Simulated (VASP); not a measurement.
# CsH (Pm-3m) in VASP: elastic constants with r2SCAN

Aim: the elastic constants of CsH with r2SCAN.

Everything below comes from runs of VASP 6.6.1. Logs are shortened: lines on timing, memory, paths and dates and some standing lists are left out, and cuts for length are marked.

## (1) The cell of the first run

The structure is cubic, space group Pm-3m (No. 221). Conventional cell: a = 3.818 Å, b = 3.818 Å, c = 3.818 Å, α = 90.00°, β = 90.00°, γ = 90.00°. Within 4.3 Å of Cs (site symmetry m-3m) lie 8 H at 3.31 Å and 6 Cs at 3.82 Å. H (site symmetry m-3m) has 8 Cs at 3.31 Å and 6 H at 3.82 Å within 4.3 Å.

## (2) Elastic constants, r2SCAN

The input, INCAR:

```
SYSTEM = CsH
PREC = Accurate
ENCUT = 600
EDIFF = 1E-8
ISMEAR = 0
SIGMA = 0.01
LREAL = .False.
LASPH = .True.
NELM = 100
ALGO = Normal
ISIF = 3
LWAVE = .False.
LCHARG = .False.
METAGGA = R2SCAN
LMIXTAU = .True.
IBRION = 6
NFREE = 2
POTIM = 0.015
NSW = 1
```

The input, KPOINTS:

```
regular mesh
0
Gamma
  6 6 6
  0 0 0
```

The input, POSCAR:

```
CsH
1.0
    3.8184085400      0.0000000000      0.0000000000
    0.0000000000      3.8184085400      0.0000000000
    0.0000000000      0.0000000000      3.8184085400
Cs H
1 1
Direct
    0.0000000000      0.0000000000      0.0000000000
    0.5000000000      0.5000000000      0.5000000000
```

Potentials or basis: VASP PAW PBE potentials, release 64 (Cs_sv, H).

Launch:

```console
cat potpaw_PBE.64/Cs_sv/POTCAR potpaw_PBE.64/H/POTCAR > POTCAR
mpirun -np 1 vasp_std > vasp.out
```

OUTCAR:

```text
SYSTEM = CsH
   PREC = Accurate
   ENCUT = 600
   EDIFF = 1E-8
   ISMEAR = 0
   LREAL = .False.
   LASPH = .True.
   NELM = 100
   ISIF = 3
   METAGGA = R2SCAN
   IBRION = 6
   NFREE = 2
   POTIM = 0.015
   NSW = 1

 ion  position               nearest neighbor table
   1  0.000  0.000  0.000-
   2  0.500  0.500  0.500-

  LATTYP: Found a simple cubic cell.
 ALAT       =     3.8184085400

  Lattice vectors:

 A1 = (   3.8184085400,   0.0000000000,   0.0000000000)
 A2 = (   0.0000000000,   3.8184085400,   0.0000000000)
 A3 = (   0.0000000000,   0.0000000000,   3.8184085400)

Analysis of symmetry for initial positions (statically):
=====================================================================
 Subroutine PRICEL returns:
 Original cell was already a primitive cell.

 Routine SETGRP: Setting up the symmetry group for a
 simple cubic supercell.

 Subroutine GETGRP returns: Found 48 space group operations
 (whereof 48 operations were pure point group operations)
 out of a pool of 48 trial point group operations.

The static configuration has the point symmetry O_h .

Analysis of symmetry for dynamics (positions and initial velocities):
=====================================================================
 Subroutine PRICEL returns:
 Original cell was already a primitive cell.

 Routine SETGRP: Setting up the symmetry group for a
 simple cubic supercell.

 Subroutine GETGRP returns: Found 48 space group operations
 (whereof 48 operations were pure point group operations)
 out of a pool of 48 trial point group operations.

The dynamic configuration has the point symmetry O_h .

 Subroutine INISYM returns: Found 48 space group operations
 (whereof 48 operations are pure point group operations),
 and found     1 'primitive' translations

----------------------------------------------------------------------------------------

                                     Primitive cell

  volume of cell :      55.6733

  direct lattice vectors                    reciprocal lattice vectors
     3.818408540  0.000000000  0.000000000     0.261889211  0.000000000  0.000000000
     0.000000000  3.818408540  0.000000000     0.000000000  0.261889211  0.000000000
     0.000000000  0.000000000  3.818408540     0.000000000  0.000000000  0.261889211

  length of vectors
     3.818408540  3.818408540  3.818408540     0.261889211  0.261889211  0.261889211

  position of ions in fractional coordinates (direct lattice)
     0.000000000  0.000000000  0.000000000
     0.500000000  0.500000000  0.500000000

  ion indices of the primitive-cell ions
   primitive index   ion index
                 1           1
                 2           2

----------------------------------------------------------------------------------------

 KPOINTS: regular mesh

Automatic generation of k-mesh.
 Grid dimensions read from file:
 generate k-points for:    6    6    6

 Generating k-lattice:

  Cartesian coordinates                     Fractional coordinates (reciprocal lattice)
     0.043648202  0.000000000  0.000000000     0.166666667  0.000000000  0.000000000
[... 102 lines left out ...]
  free energy    TOTEN  =       -28.95665081 eV

  energy without entropy =      -28.95665081  energy(sigma->0) =      -28.95665081

------------------------ aborting loop because EDIFF is reached ----------------------------------------

  FORCE on cell =-STRESS in cart. coord.  units (eV):
  Direction    XX          YY          ZZ          XY          YZ          ZX
  --------------------------------------------------------------------------------------
  -------------------------------------------------------------------------------------
  Total        0.0135165      0.0135165      0.0135165     -0.0000000     -0.0000000      0.0000000
  in kB        0.3889810      0.3889810      0.3889810     -0.0000000     -0.0000000      0.0000000
  external PRESSURE =       0.3889810 kB  Pullay stress =       0.0000000 kB
[... 89 lines left out ...]
  FREE ENERGIE OF THE ION-ELECTRON SYSTEM (eV)
  ---------------------------------------------------
  free  energy   TOTEN  =       -28.9546732181 eV

  energy  without entropy=      -28.9546732181  energy(sigma->0) =      -28.95467322

[... ionic steps 4 to 14 ...]

--------------------------------------- Ionic step       15  -------------------------------------------

 number of electron      10.0000000 magnetization

------------------------ aborting loop because EDIFF is reached ----------------------------------------
[... 67 lines left out ...]
--------------------------------------- Ionic step       17  -------------------------------------------

 number of electron      10.0000001 magnetization

 Free energy of the ion-electron system (eV)
  ---------------------------------------------------
  ext. energy  EPLUGINS =         0.00000000
  ---------------------------------------------------
  free energy    TOTEN  =       -28.95659945 eV

  energy without entropy =      -28.95659945  energy(sigma->0) =      -28.95659945

 E-fermi :   0.5846     XC(G=0):  -8.2729

 val. band max:        0.4748390182   @ k =   0.5000   0.5000   0.5000
 cond. band min:       3.6265722535   @ k =   0.5000   0.5000   0.5000
 fundamental gap:      3.1517332353
 Fermi energy:         0.5846425160

 k-point     1 :       0.0000    0.0000    0.0000
  band No.  band energies     occupation
      1     -22.0093      2.00000
      2      -7.6986      2.00000
      3      -7.6986      2.00000
      4      -7.6986      2.00000
      5      -1.4230      2.00000
      6       4.2823      0.00000
      7       4.2825      0.00000
      8       8.4500      0.00000
      9      10.4506      0.00000
[... 265 lines left out ...]
 k-point    24 :       0.0000    0.1667    0.1667
  band No.  band energies     occupation
      1     -21.9302      2.00000
      2      -8.1349      2.00000
      3      -8.0441      2.00000
      4      -7.6239      2.00000
      5      -0.7476      2.00000
      6       4.6638      0.00000
      7       5.2859      0.00000
      8       7.0539      0.00000
      9       8.7904      0.00000

 [... further k-points ...]

------------------------ aborting loop because EDIFF is reached ----------------------------------------

  FORCE on cell =-STRESS in cart. coord.  units (eV):
  Direction    XX          YY          ZZ          XY          YZ          ZX
  --------------------------------------------------------------------------------------
  -------------------------------------------------------------------------------------
  Total        0.0137328      0.0137044      0.0137044      0.0000000      0.0000000      0.0000000
  in kB        0.3952050      0.3943886      0.3943886      0.0000000      0.0000000      0.0000000
  external PRESSURE =       0.3946607 kB  Pullay stress =       0.0000000 kB
[... 17 lines left out ...]
  FREE ENERGIE OF THE ION-ELECTRON SYSTEM (eV)
  ---------------------------------------------------
  free  energy   TOTEN  =       -28.9565994478 eV

  energy  without entropy=      -28.9565994478  energy(sigma->0) =      -28.95659945

 INTERNAL STRAIN TENSORS FROM STRAINED CELLS
 ============================================

 INTERNAL STRAIN TENSOR FOR ION    1 for displacements in x,y,z  (eV/Angst):
          X           Y           Z          XY          YZ          ZX
  --------------------------------------------------------------------------------
  x     0.00000     0.00000     0.00000     0.00000     0.00000     0.00000
  y     0.00000     0.00000     0.00000     0.00000     0.00000     0.00000
  z     0.00000     0.00000     0.00000     0.00000     0.00000     0.00000

 INTERNAL STRAIN TENSORS FROM DISPLACED ATOMS
 ============================================

 INTERNAL STRAIN TENSOR FOR ION    1 for displacements in x,y,z  (eV/Angst):
          X           Y           Z          XY          YZ          ZX
  --------------------------------------------------------------------------------
  x     0.00000     0.00000     0.00000     0.00000     0.00000     0.00000
  y     0.00000     0.00000     0.00000     0.00000     0.00000     0.00000
  z     0.00000     0.00000     0.00000     0.00000     0.00000     0.00000

 INTERNAL STRAIN TENSOR FOR ION    2 for displacements in x,y,z  (eV/Angst):
          X           Y           Z          XY          YZ          ZX
  --------------------------------------------------------------------------------
  x     0.00000     0.00000     0.00000     0.00000     0.00000     0.00000
  y     0.00000     0.00000     0.00000     0.00000     0.00000     0.00000
  z     0.00000     0.00000     0.00000     0.00000     0.00000     0.00000

 Eigenvectors and eigenvalues of the dynamical matrix
 ----------------------------------------------------

   1 f  =   10.588990 THz    66.532589 2PiTHz  353.210700 cm-1    43.792526 meV
             X         Y         Z           dx          dy          dz
      0.000000  0.000000  0.000000     0.000000   -0.091919    0.000000
      1.909204  1.909204  1.909204     0.000000    0.995767    0.000000
[... 21 lines left out ...]
   6 f/i=    0.058470 THz     0.367378 2PiTHz    1.950348 cm-1     0.241812 meV
             X         Y         Z           dx          dy          dz
      0.000000  0.000000  0.000000     0.000000   -0.995767    0.000000
      1.909204  1.909204  1.909204     0.000000   -0.091919    0.000000

--------------------------------------------------------------------------------------------------------

 ELASTIC MODULI CONTR FROM IONIC RELAXATION (kBar)
 Direction    XX          YY          ZZ          XY          YZ          ZX
 --------------------------------------------------------------------------------
 XX           0.0000      0.0000      0.0000      0.0000      0.0000      0.0000
 YY           0.0000      0.0000      0.0000      0.0000      0.0000      0.0000
 ZZ           0.0000      0.0000      0.0000      0.0000      0.0000      0.0000
 XY           0.0000      0.0000      0.0000      0.0000      0.0000      0.0000
 YZ           0.0000      0.0000      0.0000      0.0000      0.0000      0.0000
 ZX           0.0000      0.0000      0.0000      0.0000      0.0000      0.0000
 --------------------------------------------------------------------------------

 TOTAL ELASTIC MODULI (kBar)
 Direction    XX          YY          ZZ          XY          YZ          ZX
 --------------------------------------------------------------------------------
 XX         440.3637     -7.3029     -7.3029      0.0000     -0.0000      0.0000
 YY          -7.3029    440.3637     -7.3029     -0.0000     -0.0000      0.0000
 ZZ          -7.3029     -7.3029    440.3637     -0.0000     -0.0000      0.0000
 XY           0.0000     -0.0000     -0.0000     59.5506      0.0000      0.0000
 YZ          -0.0000     -0.0000     -0.0000      0.0000     59.5506      0.0000
 ZX           0.0000      0.0000      0.0000      0.0000      0.0000     59.5506
 --------------------------------------------------------------------------------
```

It took 28 min on 1 thread of Intel Xeon 8259CL, shared host; peak memory 0.27 GiB.

What came out:

```yaml
Elastic_constants_C11_C12_C44: 44, -1, 6 GPa
Voigt_bulk_modulus: 14 GPa
Highest_phonon_frequency_at_Γ: 353 cm⁻¹
```

Phonon frequencies in cm⁻¹ (negative: imaginary):
```csv
q point,frequencies
"(0.000, 0.000, 0.000)",-2 -2 -2 353 353 353
```

Elastic tensor in Voigt notation (GPa, in the Cartesian axes of the cell as first typed):
```
44 -1 -1  0  0  0
-1 44 -1  0  0  0
-1 -1 44  0  0  0
 0  0  0  6  0  0
 0  0  0  0  6  0
 0  0  0  0  0  6
```

Clamped-ion elastic tensor (GPa):
```
44 -1 -1  0  0  0
-1 44 -1  0  0  0
-1 -1 44  0  0  0
 0  0  0  6  0  0
 0  0  0  0  6  0
 0  0  0  0  0  6
```

Note on the elastic constants: the cell is under a pressure of 0.04 GPa, the mean of the first three numbers on OUTCAR's first "in kB" line. By the convention of its IBRION = 6 tables, VASP leaves the pressure out of the nine constants of the upper-left block (C11, C12, …, C33). The slopes of stress against strain, which give the moduli and decide stability, include it. So 0.04 GPa was added to those nine, and the others, such as C44, are unchanged. The table in the OUTCAR excerpt is as VASP printed it.

Caveat: the PAW data sets were made with another functional, which shifts forces and pressure a little; spin-orbit coupling is left out, which moves the levels of the heavy elements.
